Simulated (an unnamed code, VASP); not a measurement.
One calculation of BaTiO3, two programs

```xyz
5
Lattice="4.1800 0.0000 0.0000 0.0000 4.1800 0.0000 0.0000 0.0000 3.8585" Properties=species:S:1:pos:R:3 pbc="T T T"
Ba    0.0000    0.0000    0.0000
Ti    2.0900    2.0900    1.9293
O     2.0900    2.0900    0.0000
O     2.0900    0.0000    1.9293
O     0.0000    2.0900    1.9293
```

Change from the starting cell: strain +0.040 along x and y, -0.040 along z, atoms carried along.

Alike in both runs: task single point; functional PBE; k mesh 8 × 8 × 8; occupations gaussian, width 0.05 eV; no spin polarisation.

```csv
,VASP,unnamed code
version,VASP 6.6.1,unnamed code
potentials or method,"VASP PAW PBE potentials, release 64 (Ba_sv, Ti_sv, O_h)","scalar-relativistic, plane waves, PAW"
plane-wave cutoff (eV),1340,420
valence electrons in the cell,40,40
```

VASP gave:

| Quantity | Value |
| --- | --- |
| gap on the k mesh at the Fermi level (eV) | 1.50 |
| least direct gap on the mesh (eV) | 1.69 |
| pressure (GPa) | -2.9 |
| traceless stress, the component that is largest in VASP (GPa) | 9.51 |

Q: What did the unnamed code give for the same quantities?

A: gap on the k mesh at the Fermi level (eV): 1.55; least direct gap on the mesh (eV): 1.72; pressure (GPa): -4.3; traceless stress, the component that is largest in VASP (GPa): 9.24.

With one functional, cell and mesh, what is left measures potentials, basis and numerics.

Spin-orbit coupling is off throughout.

Cost of the runs:

|  | VASP | unnamed code |
| --- | --- | --- |
| wall time | not given | 3.8 s |
| run on | 1 core | 2 threads |
| processor | Intel Xeon 6975P-C (Granite Rapids) | Intel Xeon Platinum 8259CL (Skylake/Cascade Lake) |
| launch command | `mpirun -np 1 vasp_std > vasp.out` | `dft run input.yaml --threads 2 --pin off --max-ram 5120MiB --backend cpu --events-out ev --progress --plain --runs-dir out` |

Each run was timed once on a shared host, so it is rough. A time includes anything else that the run computed. The unnamed code was a development build. These times show the scale of the cost.
